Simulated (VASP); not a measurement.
A run of VASP 6.6.1:

Contents of INCAR:

```
PREC = Accurate
ENCUT = 500
EDIFF = 1E-6
ISMEAR = 0
SIGMA = 0.15
LREAL = False
LASPH = True
NELM = 120
ALGO = Normal
ISIF = 2
LWAVE = False
LCHARG = True
LELF = True
LVHAR = True
NBANDS = 38
GGA_COMPAT = False
```

Contents of KPOINTS:

```
regular mesh
0
Gamma
  9 9 9
```

File POSCAR:

```
InP3
1.0
    3.6903573630      2.1306288169      3.2380850011
   -3.6903573630      2.1306288169      3.2380850011
    0.0000000000     -4.2612576339      3.2380850011
In P
2 6
Direct
    0.2746269996      0.2746269996      0.2746269996
    0.7253730004      0.7253730004      0.7253730004
    0.7873956371      0.2415343362      0.8004025075
    0.8004025075      0.7873956371      0.2415343362
    0.2415343362      0.8004025075      0.7873956371
    0.1995974925      0.7584656638      0.2126043629
    0.7584656638      0.2126043629      0.1995974925
    0.2126043629      0.1995974925      0.7584656638
```

Potentials or basis: VASP PAW LDA potentials, release 64 (In_d, P).

The run is started by

```console
$ cat potpaw_LDA.64/In_d/POTCAR potpaw_LDA.64/P/POTCAR > POTCAR
$ mpirun -np 1 vasp_std > vasp.out
```

Hardware: 1 thread of Oxide Virtual Turin-like Processor (shared host).

Task: How long does it take, and how much memory?

Result: It took 11 min on 1 thread of Oxide Virtual Turin-like Processor, on a shared host, peak memory 0.4 GiB. Counts: scf iterations 14, k points 85.
